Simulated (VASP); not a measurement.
# Bi2Se3: single point with PBE

Bi2Se3:

```xyz
5
Lattice="2.0108 1.0694 10.0946 -2.0108 1.0694 10.0946 0.0000 -2.6088 10.1508" Properties=species:S:1:pos:R:3 pbc="T T T"
Bi    0.0000   -0.1866   12.0747
Bi    0.0000   -0.2835   18.2652
Se    0.0000    0.0000    0.0000
Se    0.0000   -0.1156    6.5617
Se    0.0000   -0.3546   23.7782
```

```yaml
Program: VASP 6.6.1
Task: single point
Functional: PBE
Potentials_or_basis: VASP PAW PBE potentials, release 64 (Bi_d, Se)
Cutoff: 520 eV
k_mesh: 6 × 6 × 6
Occupations: gaussian, width 0.02 eV
Spin: no spin polarisation
```

The pressure is 1.1 GPa and the largest force is 0.013 eV/Å. The band gap on the k mesh is 0.48 eV.

Forces on the atoms (eV/Å):
```
Bi   0.000  0.001 -0.012
Bi   0.000 -0.001  0.012
Se   0.000  0.000  0.000
Se   0.000  0.001 -0.013
Se   0.000 -0.001  0.013
```

Stress tensor (GPa, compression positive):
```
2.74 0.00 0.00
0.00 0.02 0.04
0.00 0.04 0.46
```

Levels at points of the mesh, in eV from the valence-band top:
```tsv
k point	band 21	band 22	band 23	band 24	band 25	band 26	band 27	band 28
(0.00, 0.00, 0.00)	-1.25	-1.03	-0.81	0.00	0.48	1.70	1.90	2.28
(0.50, 0.00, 0.00)	-2.49	-1.75	-1.17	-0.63	0.96	2.14	2.90	3.05
(0.50, 0.50, 0.00)	-1.80	-1.33	-1.02	-0.92	1.63	2.28	2.83	3.43
(0.00, 0.00, 0.50)	-2.25	-1.73	-0.84	-0.37	1.43	2.51	3.03	3.37
(0.50, 0.00, 0.50)	-1.82	-1.55	-1.34	-1.07	1.37	2.04	2.53	2.97
(0.50, 0.50, 0.50)	-1.17	-1.04	-0.87	-0.42	0.72	1.88	2.03	2.23
```

Run time: 48 min on 1 thread of Oxide Virtual Turin-like Processor (shared host), peak memory 1 GiB.

Caveat: spin-orbit coupling is left out, which moves the levels of the heavy elements. A k mesh can miss the band edges.
